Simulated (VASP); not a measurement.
# Si15SnC15 (a cell with a defect) in VASP: notebook

The runs below take Si15SnC15 (a cell with a defect) through single point, with PBE.

Program: VASP 6.6.1. These are calculated values, not measurements. Logs are shortened: lines on timing, memory, paths and dates and some standing lists are left out, and cuts for length are marked.

### 1 The cell of the first run

The cell holds a defect, 31 atoms: a = 7.586 Å, b = 7.586 Å, c = 7.586 Å, α = 109.47°, β = 109.47°, γ = 109.47°.

### 2 Single point, PBE

The input, INCAR:

```
SYSTEM = Si15SnC15
  PREC = Accurate
  ENCUT = 520
  EDIFF = 1E-6
  ISMEAR = -1
  SIGMA = 0.01
  LREAL = Auto
  LASPH = .TRUE.
  NELM = 120
  ALGO = Normal
  ISIF = 2
  LWAVE = .FALSE.
  LCHARG = .TRUE.
  GGA = PE
  LELF = .TRUE.
  LVHAR = .TRUE.
  NELECT = 132.0
  NBANDS = 88
  GGA_COMPAT = .FALSE.
```

The input, KPOINTS:

```
regular mesh
0
G
  1 1 1
  0 0 0
```

The input, POSCAR:

```
Si15SnC15
1.0
   -4.3797050000      4.3797050000     -4.3797050000
    4.3797050000      4.3797050000      4.3797050000
    4.3797050000     -4.3797050000     -4.3797050000
Si Sn C
15 1 15
Direct
   -0.0018860120     -0.0017670985      0.7462049710
   -0.0234543392      0.2501120108      0.4970345150
   -0.0010991021      0.5010103730      0.2475235174
   -0.0009678536      0.7480843616     -0.0033854597
    0.2499696129     -0.0232899528      0.4970144409
    0.2499338317      0.5019416770     -0.0020925038
    0.2499872136      0.7501953717      0.7497905220
    0.5008935940     -0.0009506878      0.2475452523
    0.5017948992      0.2500661870     -0.0020823693
    0.5233017909      0.5234309058      0.7704130196
    0.5010232518      0.7520794564      0.4985909561
    0.7479397771     -0.0008451788     -0.0034011494
    0.7500453678      0.2501247311      0.7497957583
    0.7519541115      0.5011568081      0.4985809663
    0.7499242146      0.7500681402      0.2497802140
    0.2499664328      0.2501138582      0.2857791885
    0.0032043986      0.2501006417      0.7479196389
    0.0040690361      0.5018452965      0.4987957367
   -0.0017658371      0.7525670234      0.2470415992
    0.2499667533      0.0033026126      0.7479206950
   -0.0203608775     -0.0202158430     -0.0190260206
    0.2499088951      0.5203693085      0.2513621462
    0.2499261284      0.7520585485     -0.0010845167
    0.5017109321      0.0042185683      0.4987770781
    0.5202137157      0.2500654021      0.2513393525
    0.4967397279      0.4968927042     -0.0051958761
    0.4958213093      0.7476889171      0.7446590771
    0.7524197980     -0.0016104077      0.2470280588
    0.7519068724      0.2500839926     -0.0010951504
    0.7475410682      0.4959521707      0.7446545755
    0.7479113122      0.7480720219      0.4968495792
```

Potentials or basis: VASP PAW PBE potentials, release 64 (Si, Sn_d, C).

Started as:

```sh
$ cat potpaw_PBE.64/Si/POTCAR potpaw_PBE.64/Sn_d/POTCAR potpaw_PBE.64/C/POTCAR > POTCAR
$ mpirun -np 1 vasp_gam > vasp.out
```

OUTCAR:

```text
SYSTEM = Si15SnC15
   PREC = Accurate
   ENCUT = 520
   EDIFF = 1E-6
   ISMEAR = -1
   LREAL = Auto
   LASPH = .TRUE.
   NELM = 120
   ISIF = 2
   GGA = PE
   NELECT = 132.0

 ion  position               nearest neighbor table
   1  0.998  0.998  0.746-  21 1.88  20 1.89  17 1.89  31 1.90  15 3.07  14 3.08  11 3.08   7 3.10
                            13 3.10   4 3.10  12 3.10   5 3.11   2 3.11   9 3.12   6 3.12  16 3.35
   2  0.977  0.250  0.497-  28 1.85  18 1.85  17 1.85  14 2.95   8 2.95  13 2.97  16 3.01  15 3.10
                             7 3.10   3 3.10  12 3.10   6 3.11   1 3.11
   3  0.999  0.501  0.248-  22 1.85  29 1.89  18 1.89  19 1.91   5 2.95   9 3.08  13 3.08   4 3.08
                            14 3.08  15 3.08   6 3.10   2 3.10  12 3.11  11 3.11   7 3.11  16 3.12
   4  0.999  0.748  0.997-  21 1.85  23 1.89  19 1.89  30 1.91  10 2.95   6 3.08   7 3.08  13 3.08
                             3 3.08  14 3.08   1 3.10   5 3.10   8 3.11  12 3.11  15 3.11  16 3.12
   5  0.250  0.977  0.497-  19 1.85  24 1.85  20 1.85  11 2.95   3 2.95   7 2.97  16 3.01  15 3.10
                            13 3.10   8 3.10   4 3.10   9 3.11   1 3.11
   6  0.250  0.502  0.998-  22 1.88  17 1.89  26 1.89  23 1.89   7 3.07   4 3.08   8 3.08  13 3.10
                            15 3.10   3 3.10  11 3.10  10 3.11   2 3.11   1 3.12   9 3.12  16 3.35
   7  0.250  0.750  0.750-  27 1.88  18 1.88  23 1.89  20 1.92   5 2.97   6 3.07   8 3.08   4 3.08
                            12 3.08  14 3.08   9 3.10   1 3.10  10 3.10   2 3.10  11 3.11   3 3.11
   8  0.501  0.999  0.248-  25 1.85  23 1.89  24 1.89  28 1.91   2 2.95   6 3.08   7 3.08  12 3.08
                            15 3.08  11 3.08   9 3.10   5 3.10   4 3.11  14 3.11  13 3.11  16 3.12
   9  0.502  0.250  0.998-  25 1.88  20 1.89  26 1.89  29 1.89  13 3.07  12 3.08   3 3.08   7 3.10
                            15 3.10   8 3.10  14 3.10  10 3.11   5 3.11   1 3.12   6 3.12  16 3.35
  10  0.523  0.523  0.770-  30 1.85  27 1.85  26 1.85  12 2.95   4 2.95  15 2.97  16 3.01  13 3.10
                             7 3.10  11 3.10  14 3.10   6 3.11   9 3.11
  11  0.501  0.752  0.499-  22 1.85  31 1.89  27 1.89  24 1.91   5 2.95   1 3.08  15 3.08  12 3.08
                             8 3.08  13 3.08   6 3.10  10 3.10  14 3.11   3 3.11   7 3.11  16 3.12
  12  0.748  0.999  0.997-  21 1.85  29 1.89  28 1.89  27 1.91  10 2.95   9 3.08  13 3.08   7 3.08
                             8 3.08  11 3.08   1 3.10   2 3.10   3 3.11   4 3.11  15 3.11  16 3.12
  13  0.750  0.250  0.750-  30 1.88  24 1.88  29 1.89  17 1.93   2 2.97   9 3.07   3 3.08  12 3.08
                             4 3.08  11 3.08   6 3.10   1 3.10  10 3.10   5 3.10  14 3.11   8 3.11
  14  0.752  0.501  0.499-  25 1.85  31 1.89  30 1.89  18 1.91   2 2.95   1 3.08  15 3.08   3 3.08
                             7 3.08   4 3.08   9 3.10  10 3.10  11 3.11   8 3.11  13 3.11  16 3.12
  15  0.750  0.750  0.250-  31 1.88  19 1.88  28 1.88  26 1.93  10 2.97   1 3.07  11 3.08  14 3.08
                             8 3.08   3 3.08   6 3.10   9 3.10   5 3.10   2 3.10  12 3.11   4 3.11
  16  0.250  0.250  0.286-  25 2.15  22 2.15  21 2.15  10 3.01   5 3.01   2 3.01   3 3.12  11 3.12
                            14 3.12   8 3.12  12 3.12   4 3.12   1 3.35   9 3.35   6 3.35
  17  0.003  0.250  0.748-   2 1.85   6 1.89   1 1.89  13 1.93
  18  0.004  0.502  0.499-   2 1.85   7 1.88   3 1.89  14 1.91
  19  0.998  0.753  0.247-   5 1.85  15 1.88   4 1.89   3 1.91
  20  0.250  0.003  0.748-   5 1.85   9 1.89   1 1.89   7 1.92
  21  0.980  0.980  0.981-  12 1.85   4 1.85   1 1.88  16 2.15
  22  0.250  0.520  0.251-   3 1.85  11 1.85   6 1.88  16 2.15
  23  0.250  0.752  0.999-   7 1.89   4 1.89   8 1.89   6 1.89
  24  0.502  0.004  0.499-   5 1.85  13 1.88   8 1.89  11 1.91
  25  0.520  0.250  0.251-   8 1.85  14 1.85   9 1.88  16 2.15
  26  0.497  0.497  0.995-  10 1.85   6 1.89   9 1.89  15 1.93
  27  0.496  0.748  0.745-  10 1.85   7 1.88  11 1.89  12 1.91
  28  0.752  0.998  0.247-   2 1.85  15 1.88  12 1.89   8 1.91
  29  0.752  0.250  0.999-  13 1.89  12 1.89   3 1.89   9 1.89
  30  0.748  0.496  0.745-  10 1.85  13 1.88  14 1.89   4 1.91
  31  0.748  0.748  0.497-  15 1.88  11 1.89  14 1.89   1 1.90

  LATTYP: Found a body centered cubic cell.
 ALAT       =     8.7594100000

  Lattice vectors:

 A1 = (  -4.3797050000,   4.3797050000,  -4.3797050000)
 A2 = (   4.3797050000,   4.3797050000,   4.3797050000)
 A3 = (   4.3797050000,  -4.3797050000,  -4.3797050000)

Analysis of symmetry for initial positions (statically):
=====================================================================
 Subroutine PRICEL returns:
 Original cell was already a primitive cell.

 Routine SETGRP: Setting up the symmetry group for a
 body centered cubic supercell.

 Subroutine GETGRP returns: Found  1 space group operations
 (whereof  1 operations were pure point group operations)
 out of a pool of 48 trial point group operations.

The static configuration has the point symmetry C_1 .

Analysis of symmetry for dynamics (positions and initial velocities):
[... 96 lines left out ...]
                31          31

----------------------------------------------------------------------------------------

 KPOINTS: regular mesh

Automatic generation of k-mesh.
 Grid dimensions read from file:
 generate k-points for:    1    1    1

 Generating k-lattice:

  Cartesian coordinates                     Fractional coordinates (reciprocal lattice)
     0.000000000  0.114162940 -0.114162940     1.000000000  0.000000000  0.000000000
     0.114162940  0.114162940  0.000000000     0.000000000  1.000000000  0.000000000
     0.114162940  0.000000000 -0.114162940     0.000000000  0.000000000  1.000000000

  Length of vectors
     0.161450778  0.161450778  0.161450778

  Shift w.r.t. Gamma in fractional coordinates (k-lattice)
     0.000000000  0.000000000  0.000000000

 Subroutine IBZKPT returns following result:
 ===========================================

 Found      1 irreducible k-points:

 Following reciprocal coordinates:
            Coordinates               Weight
  0.000000  0.000000  0.000000      1.000000
   k-points           NKPTS =      1   k-points in BZ     NKDIM =      1   number of bands    NBANDS=     88
   number of dos      NEDOS =    301   number of ions     NIONS =     31
   total plane-waves  NPLWV = 175616
   dimension x,y,z NGX =    56 NGY =   56 NGZ =   56
   dimension x,y,z NGXF=   112 NGYF=  112 NGZF=  112
   ions per type =              15   1  15
   NGX,Y,Z   is equivalent  to a cutoff of  12.27, 12.27, 12.27 a.u.
   NGXF,Y,Z  is equivalent  to a cutoff of  24.55, 24.55, 24.55 a.u.
 SYSTEM =  Si15SnC15
   PREC   = accura    normal or accurate (medium, high low for compatibility)
   ISTART =      0    job   : 0-new  1-cont  2-samecut
   ICHARG =      2    charge: 1-file 2-atom 10-const
   ISPIN  =      1    spin polarized calculation?
   LNONCOLLINEAR =      F non collinear calculations
   LSORBIT =      F    spin-orbit coupling
   LASPH  =      T    aspherical Exc in radial PAW
   ENCUT  =  520.0 eV  38.22 Ry    6.18 a.u.  14.10 14.10 14.10*2*pi/ulx,y,z
   NELM   =    120;   NELMIN=  2; NELMDL= -5     # of ELM steps
   EDIFF  = 0.1E-05   stopping-criterion for ELM
   LREAL  =      T    real-space projection
   EDIFFG = 0.1E-04   stopping-criterion for IOM
   NSW    =      0    number of steps for IOM
   IBRION =     -1    ionic relax: 0-MD 1-quasi-New 2-CG
   NFREE  =      0    steps in history (QN), initial steepest desc. (CG)
   ISIF   =      2    stress and relaxation
   ISYM   =      2    0-nonsym 1-usesym 2-fastsym
   POTIM  = 0.5000    time-step for ionic-motion
   TEBEG  =    0.0;   TEEND  =   0.0 temperature during run
   PSTRESS=    0.0 pullay stress
   NELECT =     132.0000    total number of electrons
   NUPDOWN=      -1.0000    fix difference up-down
   EMIN   =  10.00;   EMAX   =-10.00  energy-range for DOS
   EFERMI =   0.00;   METHOD = LEGACY
   ISMEAR =    -1;   SIGMA  =   0.01  broadening in eV -4-tet -1-fermi 0-gaus
   EFERMI_NEDOS =   21; number of points for ismear=-14 and -15
   IALGO  =     38    algorithm
   IMIX   =      4    mixing-type and parameters
     AMIX     =   0.40;   BMIX     =  1.00
     AMIX_MAG =   1.60;   BMIX_MAG =  1.00
  volume/ion in A,a.u.               =      10.84        73.15
  Fermi-wavevector in a.u.,A,eV,Ry     =   1.198951  2.265688 19.558137  1.437483
  Thomas-Fermi vector in A             =   2.334826
   LORBIT       =      0    0 simple, 1 ext, 2 COOP (PROOUT), +10 PAW based schemes
   GGA     = PE    functional components
[... 5 lines left out ...]
 non-spin polarized calculation
  energy-cutoff  :      520.00
  volume of cell :      336.04
 maximum number of plane-waves:      4475
   NGX = 29   NGY = 29   NGZ = 29

 number of electron     131.9999991 magnetization

 Free energy of the ion-electron system (eV)
  ---------------------------------------------------
  ext. energy  EPLUGINS =         0.00000000
  ---------------------------------------------------
  free energy    TOTEN  =      -241.69298346 eV

  energy without entropy =     -241.69298346  energy(sigma->0) =     -241.69298346

 E-fermi :   8.0757     XC(G=0): -11.2159

 val. band max:        7.7918283392   @ k =   0.0000   0.0000   0.0000
 cond. band min:       9.7157019913   @ k =   0.0000   0.0000   0.0000
 fundamental gap:      1.9238736521
 Fermi energy:         8.0757199980

 k-point     1 :       0.0000    0.0000    0.0000
  band No.  band energies     occupation
      1     -12.4415      2.00000
      2     -12.4415      2.00000
      3     -12.3496      2.00000
      4     -12.3111      2.00000
      5     -12.3110      2.00000
      6      -7.1191      2.00000
[... 70 lines left out ...]
     77      13.5944      0.00000
     78      13.5955      0.00000
 [bands above 78 left out]

------------------------ aborting loop because EDIFF is reached ----------------------------------------

  FORCE on cell =-STRESS in cart. coord.  units (eV):
  Direction    XX          YY          ZZ          XY          YZ          ZX
  --------------------------------------------------------------------------------------
  -------------------------------------------------------------------------------------
  Total      -12.7528592    -12.7487612    -12.7468659      3.8881763     -3.9007758      3.9135159
  in kB      -60.8028000    -60.7832615    -60.7742252     18.5379608    -18.5980325     18.6587743
  external PRESSURE =     -60.7867622 kB  Pullay stress =       0.0000000 kB

 VOLUME and BASIS-vectors are now :
 -----------------------------------------------------------------------------
  energy-cutoff  :      520.00
  volume of cell :      336.04
      direct lattice vectors                 reciprocal lattice vectors
    -4.379705000  4.379705000 -4.379705000     0.000000000  0.114162940 -0.114162940
     4.379705000  4.379705000  4.379705000     0.114162940  0.114162940  0.000000000
     4.379705000 -4.379705000 -4.379705000     0.114162940  0.000000000 -0.114162940

 POSITION                                       TOTAL-FORCE (eV/Angst)
 -----------------------------------------------------------------------------------
      3.26868      5.47525     -3.26764        -0.012107      0.017701      0.014126
     -1.00470      3.19553     -5.35843        -0.002384      0.002134      0.008415
     -1.09653      5.48509     -3.26469        -0.000678      0.005111      0.002142
      3.26580      3.28698     -5.46395         0.006684      0.011922      0.015479
      5.35969      3.19572      1.00613        -0.007550      0.000343     -0.000855
      5.47426     -1.07755     -3.26682         0.001067     -0.006849     -0.009639
[... 23 lines left out ...]
      2.15948      2.18477     -4.36325         0.005129      0.002182      0.001612
      2.17676      4.37591     -2.17535         0.015769      0.012950     -0.019041
 -----------------------------------------------------------------------------------
    total drift:                                0.069625     -0.076221     -0.076803

  FREE ENERGIE OF THE ION-ELECTRON SYSTEM (eV)
  ---------------------------------------------------
  free  energy   TOTEN  =      -241.6929834568 eV

  energy  without entropy=     -241.6929834568  energy(sigma->0) =     -241.69298346
```

Run time: 2.5 min. Hardware: 1 thread of Intel Xeon 8259CL, shared host; peak memory 0.4 GiB.

What came out:

```
Free energy   : -241.6930 eV
Largest force : 0.028 eV/Å
```

Forces on the atoms (eV/Å):
```
Si  -0.012  0.018  0.014
Si  -0.002  0.002  0.008
Si  -0.001  0.005  0.002
Si   0.007  0.012  0.015
Si  -0.008  0.000 -0.001
Si   0.001 -0.007 -0.010
Si  -0.004 -0.005  0.002
Si  -0.001  0.006  0.008
Si   0.009 -0.005  0.003
Si   0.004  0.009 -0.001
Si  -0.008 -0.007  0.010
Si  -0.013  0.015 -0.004
Si  -0.005 -0.002  0.005
Si  -0.006 -0.009  0.011
Si  -0.007  0.009  0.009
Sn  -0.015  0.005  0.010
C    0.008 -0.012 -0.020
C   -0.003 -0.002 -0.003
C   -0.002 -0.006 -0.013
C    0.022 -0.007 -0.003
C    0.020 -0.003 -0.020
C   -0.016 -0.001 -0.008
C   -0.014  0.000 -0.006
C    0.003 -0.006 -0.001
C    0.010 -0.005  0.008
C    0.000 -0.012  0.000
C   -0.004 -0.002 -0.007
C    0.013 -0.006 -0.001
C    0.004 -0.001  0.009
C    0.005  0.002  0.002
C    0.016  0.013 -0.019
```

Caveat: the k points lie up to 1.01 Å⁻¹ apart; the cell carries a net charge on a neutralising background, which shifts energy and pressure; the cell is charged against a uniform background, so pressure and absolute levels hang on convention; spin-orbit coupling is left out, which moves the levels of the heavy elements.

(Part 1 of 2 ends here.)
